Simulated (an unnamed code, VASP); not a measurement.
# Au in VASP and in the unnamed code

```
CELL_PARAMETERS angstrom
0.00000 1.98413 1.98413
1.98413 0.00000 1.98413
1.98413 1.98413 0.00000
ATOMIC_POSITIONS crystal
Au 0.00000 0.00000 0.00000
```

Change from the starting cell: strain -0.030 along x and y, -0.030 along z, atoms carried along.

Alike in both runs: task single point; functional r2SCAN; k mesh 20 × 20 × 20; no spin polarisation.

|  | VASP | unnamed code |
| --- | --- | --- |
| version | VASP 6.6.1 | unnamed code |
| potentials or method | VASP PAW PBE potentials, release 64 (Au) | scalar-relativistic, plane waves, PAW |
| plane-wave cutoff (eV) | 520 | 500 |
| occupations | methfessel-paxton of order 1, width 0.4 eV | cold, width 0.4 eV |
| valence electrons in the cell | 11 | 19 |

```tsv
	VASP	unnamed code	unnamed code less VASP
gap on the k mesh at the Fermi level (eV)	none	none	-
pressure (GPa)	25.7	25.0	-0.69
```

VASP's potentials were made for PBE, not for r2SCAN. A gap of «none» marks a metal or a gap that the smearing closes. VASP's potentials hold 11 valence electrons a cell and the unnamed code's 19, so a difference there can come from the potentials and not from the codes.

Neither program's run includes spin-orbit coupling.

Time and hardware:

|  | VASP | unnamed code |
| --- | --- | --- |
| wall time | not given | 17 s |
| run on | 1 core | 1 thread |
| processor | Intel Xeon Platinum 8488C (Sapphire Rapids) | AMD EPYC (Zen 3) |
| launch command | `mpirun -np 1 vasp_std > vasp.out` | `dft run input.yaml --threads 1 --pin off --max-ram 2560MiB --backend cpu --events-out ev --progress --plain --runs-dir out` |

Each run was timed once on a host shared with other jobs, which can slow it. A time includes anything else that the run computed. The unnamed code was a development build. These times show the scale of the cost.
